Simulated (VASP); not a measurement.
Input of a VASP 6.6.1 run:

File INCAR:

```
PREC = Accurate
ENCUT = 620
EDIFF = 1E-6
ISMEAR = 0
SIGMA = 0.2
LREAL = False
LASPH = True
NELM = 300
ALGO = All
ISIF = 2
LWAVE = False
LCHARG = False
GGA = PE
NBANDS = 52
GGA_COMPAT = False
ISEARCH = 1
KPAR = 4
```

The input KPOINTS:

```
Automatic mesh
0
Gamma
  5 5 2
```

POSCAR

```
Hf2Ti2Ge3
1.0
    4.7934433504      0.0000000000      0.0000000000
   -2.3967216752      4.1512437130      0.0000000000
    0.0000000000      0.0000000000      9.9319434711
Hf Ti Ge
2 2 3
Direct
    0.6666666667      0.3333333333      0.5000000000
    0.0000000000      0.0000000000      0.5000000000
    0.3333333333      0.6666666667      0.5000000000
    0.0000000000      0.0000000000      0.0000000000
    0.6666666667      0.3333333333      0.2438691340
    0.6666666667      0.3333333333      0.7561308660
    0.6666666667      0.3333333333      0.0000000000
```

Potentials or basis: VASP PAW PBE potentials, release 64 (Hf_pv, Ti_sv, Ge_d).

Launch:

```bash
$ cat potpaw_PBE.64/Hf_pv/POTCAR potpaw_PBE.64/Ti_sv/POTCAR potpaw_PBE.64/Ge_d/POTCAR > POTCAR
$ mpirun -np 4 vasp_std > vasp.out
```

Estimate the largest force.

0.010 eV/Å.

Estimate the band gap on the k mesh.

zero (bands 43 and 44 overlap by 0.25 eV).

Forces on the atoms (eV/Å):
```
Hf   0.000  0.000  0.000
Hf   0.000  0.000  0.000
Ti   0.000  0.000  0.000
Ti   0.000  0.000  0.000
Ge   0.000  0.000 -0.010
Ge   0.000  0.000  0.010
Ge   0.000  0.000  0.000
```

Caveat: spin-orbit coupling is left out, which moves the levels of the heavy elements.

Timing: the PBE single point behind this (7 atoms in its input) took 6.3 min on 4 MPI ranks of Intel Xeon Platinum 8488C (Sapphire Rapids). The host was shared with other jobs.
